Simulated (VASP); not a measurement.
Mg2CdN2: single point with LDA

The system is Mg2CdN2.

```
Mg Cd N
1.0
     3.26865    0.00000    0.00000
    -1.63433    2.83074    0.00000
     0.00000    0.00000    6.22318
Mg Cd N
2 1 2
Cartesian
  1.6343 0.9436 0.9549
  0.0000 1.8872 5.2683
  0.0000 0.0000 3.1116
  1.6343 0.9436 4.8057
  0.0000 1.8872 1.4174
```

This cell differs from its parent crystal: strain -0.080 along x and y, +0.040 along z.

- Program: VASP 6.6.1
- Task: single point
- Functional: LDA
- Potentials or basis: VASP PAW LDA potentials, release 64 (Mg, Cd, N)
- Cutoff: 520 eV
- k mesh: 12 × 12 × 6
- Occupations: gaussian, width 0.03 eV
- Spin: no spin polarisation
- Dipole correction: no
- Further INCAR settings: ALGO = Normal; EDIFF = 1e-07; NBANDS = 21

The pressure is 12.1 GPa and the largest force is 0.574 eV/Å. The band gap on the k mesh is 0.57 eV (least direct gap 0.70 eV).

Forces in eV/Å, atoms in the order of the input:
```
Mg   0.000  0.000 -0.219
Mg   0.000  0.000  0.219
Cd   0.000  0.000  0.000
N    0.000  0.000 -0.574
N    0.000  0.000  0.574
```

Stress tensor (GPa, compression positive):
```
20.32  0.00  0.00
 0.00 20.32  0.00
 0.00  0.00 -4.44
```

Levels at points of the mesh, in eV from the valence-band top:
| k point | band 10 | band 11 | band 12 | band 13 | band 14 | band 15 | band 16 | band 17 |
| --- | --- | --- | --- | --- | --- | --- | --- | --- |
| (0.00, 0.00, 0.00) | -0.29 | -0.29 | -0.14 | -0.14 | 0.57 | 5.54 | 7.05 | 10.84 |
| (0.50, 0.00, 0.00) | -2.87 | -1.27 | -1.12 | -0.18 | 3.62 | 3.98 | 5.48 | 7.49 |
| (0.00, 0.00, 0.50) | -0.42 | -0.42 | 0.00 | 0.00 | 3.31 | 3.80 | 7.87 | 9.54 |
| (0.50, 0.00, 0.50) | -1.79 | -0.91 | -0.77 | -0.62 | 2.67 | 3.23 | 6.97 | 8.04 |

Run time: 57 s on 1 thread of AMD EPYC 9R45 96-Core Processor (Zen 5) (shared host), peak memory 0.22 GiB.

Caveat: the cell differs from its parent crystal (strain -0.080 along x and y, +0.040 along z); the stress differs along the axes, from -4 to 20 GPa; semilocal functionals underestimate gaps, and a narrow one can read as zero. A k mesh can miss the band edges.
